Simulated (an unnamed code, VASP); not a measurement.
## One calculation of Na2IrBr, two programs

```
Na Ir Br
1.0
     4.09542    0.00000    0.00000
     0.00000    6.98053    0.00000
     0.00000   -2.39287    6.67235
Na Ir Br
4 2 2
Direct
  0.02037 0.76842 0.25537
  0.52121 0.76797 0.75364
  0.02121 0.23203 0.74636
  0.52037 0.23158 0.24463
  0.52013 0.50073 0.00034
  0.02013 0.49927 0.49966
  0.02162 0.99945 0.99954
  0.52162 0.00055 0.50046
```

Alike in both runs: task single point; functional r2SCAN; k mesh 5 × 3 × 3; occupations fermi-dirac, width 0.0393 eV; no spin polarisation.

|  | VASP | unnamed code |
| --- | --- | --- |
| version | VASP 6.6.1 | unnamed code |
| potentials or method | VASP PAW PBE potentials, release 64 (Na_pv, Ir, Br) | PAW plane waves |
| plane-wave cutoff (eV) | 520 | 500 |
| valence electrons in the cell | 60 | 84 |

```tsv
	VASP	unnamed code	unnamed code less VASP
gap on the k mesh at the Fermi level (eV)	none	none	-
pressure (GPa)	0.4	0.5	+0.09
traceless stress, the component that is largest in VASP (GPa)	4.19	4.20	+0.015
rms of the force components (eV/Å)	0.032	0.029	-0.0029
```

VASP's potentials were made for PBE, not for r2SCAN. Atom by atom the forces differ by 0.007 eV/Å (rms over components). A gap of «none» marks a metal or a gap that the smearing closes. VASP's potentials hold 60 valence electrons a cell and the unnamed code's 84, so a difference there can come from the potentials and not from the codes.

Spin-orbit coupling is off throughout.

Cost of the runs:

|  | VASP | unnamed code |
| --- | --- | --- |
| wall time | not given | 28 s |
| run on | 1 core | 1 thread |
| processor | AMD EPYC 9R45 (Zen 5) | Intel Xeon 6975P-C (Granite Rapids) |
| launch command | `mpirun -np 1 vasp_std > vasp.out` | `dft run input.yaml --threads 1 --pin off --max-ram 2560MiB --backend cpu --events-out ev --progress --plain --runs-dir out` |

Each run was timed once on a host shared with other jobs, which can slow it. A time includes anything else that the run computed. The unnamed code was a development build.
